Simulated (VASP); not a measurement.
A run of VASP 6.6.1:

The input INCAR:

```
SYSTEM = Ra2HN
  PREC = Accurate
  ENCUT = 600
  EDIFF = 1E-6
  ISMEAR = 0
  SIGMA = 0.05
  LREAL = .FALSE.
  LASPH = .TRUE.
  NELM = 100
  ALGO = Normal
  ISIF = 4
  LWAVE = .FALSE.
  LCHARG = .FALSE.
  GGA = PE
  IBRION = 2
  NSW = 60
  EDIFFG = -0.01
```

The input KPOINTS:

```
Automatic mesh
0
G
  6 6 6
  0 0 0
```

POSCAR

```
Ra2HN
1.0
    2.0722609074      1.1964203929      7.1496727085
   -2.0722609074      1.1964203929      7.1496727085
    0.0000000000     -2.3928407853      7.1496727085
Ra H N
2 1 1
Direct
    0.2398097094      0.2398097094      0.2398097094
    0.7601902906      0.7601902906      0.7601902906
    0.0000000000      0.0000000000      0.0000000000
    0.5000000000      0.5000000000      0.5000000000
```

Potentials or basis: VASP PAW PBE potentials, release 64 (Ra_sv, H, N).

Command:

```bash
$ cat potpaw_PBE.64/Ra_sv/POTCAR potpaw_PBE.64/H/POTCAR potpaw_PBE.64/N/POTCAR > POTCAR
$ mpirun -np 1 vasp_std > vasp.out
```

Hardware: 1 thread of Intel(R) Xeon(R) Platinum 8259CL CPU @ 2.50GHz (Skylake/Cascade Lake), with other jobs on the host.

Problem. How long does it take, and how much memory?

Solution. Run time: 11 min on 1 thread of Intel(R) Xeon(R) Platinum 8259CL CPU @ 2.50GHz (Skylake/Cascade Lake), on a shared host, peak memory 0.62 GiB. Counts: scf iterations 42, k points 32, ion steps 6.
